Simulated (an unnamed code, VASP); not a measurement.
CuI: VASP beside the unnamed code

INCAR

```
PREC = Accurate
ENCUT = 600
EDIFF = 1E-7
ISMEAR = 0
SIGMA = 0.01
LREAL = False
LASPH = True
NELM = 120
ALGO = Normal
ISIF = 3
LWAVE = False
LCHARG = False
GGA = PS
IBRION = 2
NSW = 80
EDIFFG = -0.01
GGA_COMPAT = False
NELMIN = 4
```

The input KPOINTS:

```
regular mesh
0
Gamma
  4 4 4
```

Contents of POSCAR:

```
CuI
1.0
    3.7331675000     -3.7110865000      0.0000000000
    3.7331675000      3.7110865000      0.0000000000
    0.0000000000      0.0000000000      4.3069980000
Cu I
2 2
Direct
    0.4204390000      0.5795610000      0.7500000000
    0.5795610000      0.4204390000      0.2500000000
    0.7700430000      0.2299570000      0.7500000000
    0.2299570000      0.7700430000      0.2500000000
```

Input for the unnamed code:

```yaml
crystal:
  lattice:
    a: 7.466335
    b: 7.422173
    c: 4.306998
    alpha: 90.0
    beta: 90.0
    gamma: 90.0
  space_group: 63
  setting:
    hermann_mauguin: Cmcm
  atoms:
    - { symbol: Cu, position: [0.5, 0.079561, 0.75] }
    - { symbol: I, position: [0.5, 0.729957, 0.75] }
  reduce_to_primitive: true
basis:
  ecutwfc: 462.593566181796
kpoints:
  mp_grid:
    grid: [4, 4, 4]
hamiltonian:
  xc: pbesol
  dispersion: none
scf:
  occupations:
    method: fixed
relax:
  cell: {}
```

Alike in both runs: task relaxation of cell and atoms; functional PBEsol; k mesh 4 × 4 × 4; no spin polarisation.

|  | VASP | unnamed code |
| --- | --- | --- |
| version | VASP 6.6.1 | unnamed code |
| potentials or method | VASP PAW PBE potentials, release 64 (Cu, I), cutoff 600 eV | plane waves, PAW |
| occupations | gaussian, width 0.01 eV | fixed |
| valence electrons in the cell | 36 | 72 |

|  | VASP | unnamed code | unnamed code less VASP |
| --- | --- | --- | --- |
| relaxed volume (Å³/atom) | 26.73 | 26.93 | +0.197 |
| relaxed length of the cell vector where the two differ most in proportion (Å) | 4.985 | 5.010 | +0.0254 |

VASP's potentials were made for PBE, not for PBEsol. VASP's potentials hold 36 valence electrons a cell and the unnamed code's 72, so a difference there can come from the potentials and not from the codes.

Neither program's run includes spin-orbit coupling.
